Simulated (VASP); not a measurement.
# HgTe in VASP: notebook

Runs on HgTe. Level: PBE. Tasks: single point.

Program: VASP 6.6.1. These are calculated values, not measurements. Logs are shortened: lines on timing, memory, paths and dates and some standing lists are left out, and cuts for length are marked.

## (1) The cell of the first run

It takes space group I-4m2 (No. 119, tetragonal). Conventional cell: a = 4.687 Å, b = 4.687 Å, c = 6.497 Å, α = 90.00°, β = 90.00°, γ = 90.00°. Within 3.8 Å of Hg (site symmetry -4m2) lie 4 Te at 2.85 Å. Within 3.8 Å of Te (site symmetry -4m2) lie 4 Hg at 2.85 Å.

## (2) Single point, PBE, non-collinear spin, zero start, spin-orbit coupling

INCAR

```
  PREC = Accurate
  ENCUT = 520
  EDIFF = 1E-7
  ISMEAR = 0
  SIGMA = 0.05
  LREAL = F
  LASPH = T
  NELM = 150
  ALGO = Normal
  ISIF = 2
  LWAVE = F
  LCHARG = F
  MAGMOM = 0 0 0 0 0 0
  LORBIT = 11
  LSORBIT = T
  GGA_COMPAT = F
  LORBMOM = T
  GGA = PE
  NBANDS = 30
```

KPOINTS

```
regular mesh
0
Gamma
  10 10 10
```

POSCAR

```
HgTe
1.0
    0.0000000000      3.2482564265      3.3145473740
    3.3145473740      0.0000000000      3.3145473740
    3.3145473740      3.2482564265      0.0000000000
Hg Te
1 1
Direct
    0.0000000000      0.0000000000      0.0000000000
    0.2500000000      0.2500000000      0.2500000000
```

Potentials or basis: VASP PAW PBE potentials, release 64 (Hg, Te).

Command:

```bash
cat potpaw_PBE.64/Hg/POTCAR potpaw_PBE.64/Te/POTCAR > POTCAR
mpirun -np 1 vasp_ncl > vasp.out
```

OUTCAR:

```text
PREC = Accurate
   ENCUT = 520
   EDIFF = 1E-7
   ISMEAR = 0
   LREAL = F
   LASPH = T
   NELM = 150
   ISIF = 2
   LORBIT = 11
   LSORBIT = T
   GGA = PE

 ion  position               nearest neighbor table
   1  0.000  0.000  0.000-   2 2.85   2 2.85   2 2.85   2 2.85
   2  0.250  0.250  0.250-   1 2.85   1 2.85   1 2.85   1 2.85

  LATTYP: Found a body centered tetragonal cell.
 ALAT       =     4.6874778494
 C/A-ratio  =     1.3859292911

  Lattice vectors:

 A1 = (   0.0000000000,  -3.2482564265,   3.3145473740)
 A2 = (   0.0000000000,  -3.2482564265,  -3.3145473740)
 A3 = (   3.3145473740,   3.2482564265,   0.0000000000)

Analysis of symmetry for initial positions (statically):
=====================================================================
 Subroutine PRICEL returns:
 Original cell was already a primitive cell.

 Routine SETGRP: Setting up the symmetry group for a
 body centered tetragonal supercell.

 Subroutine GETGRP returns: Found  8 space group operations
 (whereof  8 operations were pure point group operations)
 out of a pool of 16 trial point group operations.

The static configuration has the point symmetry D_2d.

Analysis of symmetry for dynamics (positions and initial velocities):
=====================================================================
 Subroutine PRICEL returns:
 Original cell was already a primitive cell.

 Routine SETGRP: Setting up the symmetry group for a
 body centered tetragonal supercell.

 Subroutine GETGRP returns: Found  8 space group operations
 (whereof  8 operations were pure point group operations)
 out of a pool of 16 trial point group operations.

The dynamic configuration has the point symmetry D_2d.

Analysis of structural, dynamic, and magnetic symmetry:
=====================================================================
 Subroutine PRICEL returns:
 Original cell was already a primitive cell.

 Routine SETGRP: Setting up the symmetry group for a
 body centered tetragonal supercell.

 Subroutine GETGRP returns: Found  8 space group operations
 (whereof  8 operations were pure point group operations)
 out of a pool of 16 trial point group operations.

The overall configuration has the point symmetry D_2d.

 Subroutine INISYM returns: Found  8 space group operations
 (whereof  8 operations are pure point group operations),
 and found     1 'primitive' translations

----------------------------------------------------------------------------------------

                                     Primitive cell

  volume of cell :      71.3721

  direct lattice vectors                    reciprocal lattice vectors
     0.000000000  3.248256426  3.314547374    -0.150850159  0.153928734  0.150850159
     3.314547374  0.000000000  3.314547374     0.150850159 -0.153928734  0.150850159
     3.314547374  3.248256426  0.000000000     0.150850159  0.153928734 -0.150850159

  length of vectors
     4.640839806  4.687477849  4.640839806     0.263069566  0.263069566  0.263069566

  position of ions in fractional coordinates (direct lattice)
     0.000000000  0.000000000  0.000000000
     0.250000000  0.250000000  0.250000000

  ion indices of the primitive-cell ions
   primitive index   ion index
                 1           1
                 2           2

----------------------------------------------------------------------------------------

 KPOINTS: regular mesh

Automatic generation of k-mesh.
 Grid dimensions read from file:
 generate k-points for:   10   10   10

 Generating k-lattice:

  Cartesian coordinates                     Fractional coordinates (reciprocal lattice)
    -0.015085016  0.015392873  0.015085016     0.100000000  0.000000000  0.000000000
     0.015085016 -0.015392873  0.015085016     0.000000000  0.100000000  0.000000000
     0.015085016  0.015392873 -0.015085016     0.000000000  0.000000000  0.100000000
[... 99 lines left out ...]

 number of electron      18.0000001 magnetization      -0.0000000     -0.0000000      0.0000000

 Free energy of the ion-electron system (eV)
  ---------------------------------------------------
  ext. energy  EPLUGINS =         0.00000000
  ---------------------------------------------------
  free energy    TOTEN  =        -4.03886463 eV

  energy without entropy =       -4.03880699  energy(sigma->0) =       -4.03883581

 E-fermi :   2.7763     XC(G=0):  -8.4919

 val. band max:        2.7538558319   @ k =   0.0000   0.0000   0.0000
 cond. band min:       2.7933994620   @ k =   0.0000   0.0000   0.0000
 fundamental gap:      0.0395436301
 Fermi energy:         2.7763140175

 k-point     1 :       0.0000    0.0000    0.0000
  band No.  band energies     occupation
      1      -9.0804      1.00000
      2      -9.0804      1.00000
      3      -5.3806      1.00000
      4      -5.3806      1.00000
      5      -5.3792      1.00000
      6      -5.3792      1.00000
[... 781 lines left out ...]
     29      10.7915      0.00000
     30      10.9102      0.00000

 [... further k-points ...]

------------------------ aborting loop because EDIFF is reached ----------------------------------------

  FORCE on cell =-STRESS in cart. coord.  units (eV):
  Direction    XX          YY          ZZ          XY          YZ          ZX
  --------------------------------------------------------------------------------------
  -------------------------------------------------------------------------------------
  Total        0.3834206      0.5087318      0.3834206      0.0000000      0.0000000      0.0000000
  in kB        8.6071083     11.4201214      8.6071083      0.0000000      0.0000000      0.0000000
  external PRESSURE =       9.5447793 kB  Pullay stress =       0.0000000 kB

 VOLUME and BASIS-vectors are now :
 -----------------------------------------------------------------------------
  energy-cutoff  :      520.00
  volume of cell :       71.37
      direct lattice vectors                 reciprocal lattice vectors
     0.000000000  3.248256426  3.314547374    -0.150850159  0.153928734  0.150850159
     3.314547374  0.000000000  3.314547374     0.150850159 -0.153928734  0.150850159
     3.314547374  3.248256426  0.000000000     0.150850159  0.153928734 -0.150850159

 POSITION                                       TOTAL-FORCE (eV/Angst)
 -----------------------------------------------------------------------------------
      0.00000      0.00000      0.00000        -0.000000      0.000000     -0.000000
      1.65727      1.62413      1.65727         0.000000      0.000000      0.000000
 -----------------------------------------------------------------------------------
    total drift:                                0.000000     -0.000000      0.000000

  FREE ENERGIE OF THE ION-ELECTRON SYSTEM (eV)
  ---------------------------------------------------
  free  energy   TOTEN  =        -4.0388646313 eV

  energy  without entropy=       -4.0388069913  energy(sigma->0) =       -4.03883581

 orbital moment (x)

 # of ion     p       d       tot
 ----------------------------------------
  1        -0.000   0.000   0.000
  2         0.000   0.000   0.000
 ----------------------------------------
           -0.000   0.000   0.000

 orbital moment (y)

 # of ion     p       d       tot
 ----------------------------------------
  1        -0.000  -0.000  -0.000
  2         0.000  -0.000   0.000
 ----------------------------------------
            0.000  -0.000  -0.000

 orbital moment (z)

 # of ion     p       d       tot
 ----------------------------------------
  1         0.000   0.000   0.000
  2         0.000  -0.000   0.000
 ----------------------------------------
            0.000  -0.000   0.000

 Spin-Orbit-Coupling matrix elements

 Ion:    1  E_soc:     -0.5809624
 l=   1
     0.0000000    -0.0301033    -0.0301033
    -0.0301033     0.0000000    -0.0301694
    -0.0301033    -0.0301694     0.0000000
 l=   2
     0.0000000    -0.0132181     0.0000000    -0.0131735    -0.0535134
    -0.0132181     0.0000000    -0.0401453    -0.0131735    -0.0133681
     0.0000000    -0.0401453     0.0000000    -0.0401349     0.0000000
    -0.0131735    -0.0131735    -0.0401349     0.0000000    -0.0133783
    -0.0535134    -0.0133681     0.0000000    -0.0133783     0.0000000
 l=   3
     0.0000000     0.0000000     0.0000000     0.0000000     0.0000000     0.0000000     0.0000000
     0.0000000     0.0000000     0.0000000     0.0000000     0.0000000     0.0000000     0.0000000
     0.0000000     0.0000000     0.0000000     0.0000000     0.0000000     0.0000000     0.0000000
     0.0000000     0.0000000     0.0000000     0.0000000     0.0000000     0.0000000     0.0000000
     0.0000000     0.0000000     0.0000000     0.0000000     0.0000000     0.0000000     0.0000000
     0.0000000     0.0000000     0.0000000     0.0000000     0.0000000     0.0000000     0.0000000
     0.0000000     0.0000000     0.0000000     0.0000000     0.0000000     0.0000000     0.0000000

 Ion:    2  E_soc:     -0.2240493
 l=   1
     0.0000000    -0.0373436    -0.0373436
    -0.0373436     0.0000000    -0.0369587
    -0.0373436    -0.0369587     0.0000000
 l=   2
     0.0000000    -0.0000485     0.0000000    -0.0000492    -0.0000771
    -0.0000485     0.0000000    -0.0000580    -0.0000492    -0.0000191
     0.0000000    -0.0000580     0.0000000    -0.0000584     0.0000000
    -0.0000492    -0.0000492    -0.0000584     0.0000000    -0.0000195
    -0.0000771    -0.0000191     0.0000000    -0.0000195     0.0000000
 l=   3
     0.0000000     0.0000000     0.0000000     0.0000000     0.0000000     0.0000000     0.0000000
     0.0000000     0.0000000     0.0000000     0.0000000     0.0000000     0.0000000     0.0000000
     0.0000000     0.0000000     0.0000000     0.0000000     0.0000000     0.0000000     0.0000000
     0.0000000     0.0000000     0.0000000     0.0000000     0.0000000     0.0000000     0.0000000
     0.0000000     0.0000000     0.0000000     0.0000000     0.0000000     0.0000000     0.0000000
     0.0000000     0.0000000     0.0000000     0.0000000     0.0000000     0.0000000     0.0000000
     0.0000000     0.0000000     0.0000000     0.0000000     0.0000000     0.0000000     0.0000000

 total charge

# of ion       s       p       d       tot
------------------------------------------
    1        0.746   0.388   9.359  10.493
    2        1.373   1.949   0.028   3.351
--------------------------------------------------
tot          2.119   2.337   9.388  13.844

 magnetization (x)

# of ion       s       p       d       tot
------------------------------------------
    1       -0.000  -0.000   0.000  -0.000
    2        0.000   0.000  -0.000   0.000
--------------------------------------------------
tot         -0.000   0.000  -0.000  -0.000

 magnetization (y)

# of ion       s       p       d       tot
------------------------------------------
    1       -0.000   0.000  -0.000  -0.000
    2        0.000  -0.000  -0.000  -0.000
--------------------------------------------------
tot         -0.000  -0.000  -0.000  -0.000

 magnetization (z)

# of ion       s       p       d       tot
------------------------------------------
    1        0.000   0.000   0.000   0.000
    2        0.000  -0.000   0.000  -0.000
--------------------------------------------------
tot          0.000  -0.000   0.000  -0.000
```

Run time: 27 min. Hardware: 1 thread of Intel Xeon 8259CL, shared host; peak memory 0.72 GiB.

Results:

| Quantity | Value |
| --- | --- |
| Free energy | -4.0389 eV |
| Pressure | 1.0 GPa |
| Net moment | 0.00 μB per cell |
| Valence electrons inside the program's atomic spheres | Hg 10.49; Te 3.35 |

Stress tensor (GPa, compression positive):
```
0.86 0.00 0.00
0.00 1.14 0.00
0.00 0.00 0.86
```

Moments on the atoms (μB; x, y, z):
```
Hg  0.00 0.00 0.00
Te  0.00 0.00 0.00
```

## (3) Single point, PBE, non-collinear spin, zero start, spin-orbit coupling

This run uses another cell than the first one, of 36.41 Å³/atom.

INCAR

```
SYSTEM = HgTe
ALGO = Normal
EDIFF = 1E-7
ENCUT = 520
GGA = PE
GGA_COMPAT = .FALSE.
ISIF = 2
ISMEAR = 0
LASPH = .TRUE.
LCHARG = .FALSE.
LORBIT = 11
LORBMOM = .TRUE.
LREAL = .FALSE.
LSORBIT = .TRUE.
LWAVE = .FALSE.
MAGMOM = 0 0 0 0 0 0
NBANDS = 30
NELM = 150
PREC = Accurate
SIGMA = 0.05
```

KPOINTS

```
k-points
0
G
  12 12 12
  0 0 0
```

POSCAR

```
HgTe
1.0
    0.0000000000      3.3145473740      3.3145473740
    3.3145473740      0.0000000000      3.3145473740
    3.3145473740      3.3145473740      0.0000000000
Hg Te
1 1
Direct
    0.0000000000      0.0000000000      0.0000000000
    0.2500000000      0.2500000000      0.2500000000
```

Potentials or basis: VASP PAW PBE potentials, release 64 (Hg, Te).

Command:

```bash
cat potpaw_PBE.64/Hg/POTCAR potpaw_PBE.64/Te/POTCAR > POTCAR
mpirun -np 1 vasp_ncl > vasp.out
```

It took 9.4 min on 1 thread of Intel Xeon (Emerald Rapids), shared host; peak memory 0.63 GiB.

Results (log left out):

- Free energy: -4.0457 eV
- Pressure: 0.2 GPa
- Net moment: 0.00 μB per cell
- Valence electrons inside the program's atomic spheres: Hg 10.48; Te 3.34

Moments on the atoms (μB; x, y, z):
```
Hg  0.00 0.00 0.00
Te  0.00 0.00 0.00
```
